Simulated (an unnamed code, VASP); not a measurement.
## One calculation of IrO2, two programs

```
Ir O
1.0
     4.52882    0.00000    0.00000
     0.00000    4.52882    0.00000
     0.00000    0.00000    3.17984
Ir O
2 4
Cartesian
  0.0000 0.0000 0.0000
  2.2644 2.2644 1.5899
  1.3968 1.3968 0.0000
  0.8677 3.6612 1.5899
  3.1321 3.1321 0.0000
  3.6612 0.8677 1.5899
```

Alike in both runs: task relaxation of cell and atoms; functional PBEsol; k mesh 8 × 8 × 12; occupations gaussian, width 0.1 eV; no spin polarisation.

|  | VASP | unnamed code |
| --- | --- | --- |
| version | VASP 6.6.1 | unnamed code |
| potentials or method | VASP PAW PBE potentials, release 64 (Ir, O) | scalar-relativistic, plane waves, PAW |
| plane-wave cutoff (eV) | 600 | 420 |
| valence electrons in the cell | 42 | 58 |

VASP gave:

```
gap on the k mesh at the Fermi level, each at its own relaxed structure (eV)  : none
relaxed volume (Å³/atom)                                                      : 10.60
relaxed length of the cell vector where the two differ most in proportion (Å) : 3.164
```

Problem. Estimate the unnamed code's values.

Solution. gap on the k mesh at the Fermi level, each at its own relaxed structure (eV): none; relaxed volume (Å³/atom): 10.51; relaxed length of the cell vector where the two differ most in proportion (Å): 3.154.

VASP's potentials were made for PBE, not for PBEsol. A gap of «none» marks a metal or a gap that the smearing closes. VASP's potentials hold 42 valence electrons a cell and the unnamed code's 58, so a difference there can come from the potentials and not from the codes.

Spin-orbit coupling is off throughout.

Run times:

|  | VASP | unnamed code |
| --- | --- | --- |
| wall time | not given | 56 s |
| run on | 1 core | 2 threads |
| processor | virtual AMD Turin | Arm Neoverse V1 |
| launch command | `mpirun -np 1 vasp_std > vasp.out` | `dft run input.yaml --threads 2 --pin off --max-ram 5120MiB --backend cpu --events-out ev --progress --plain --runs-dir out` |

Each time is that of a single run on a host shared with other jobs, which can slow it. The unnamed code's time covers its whole relaxation, of 7 steps. The unnamed code was a development build.
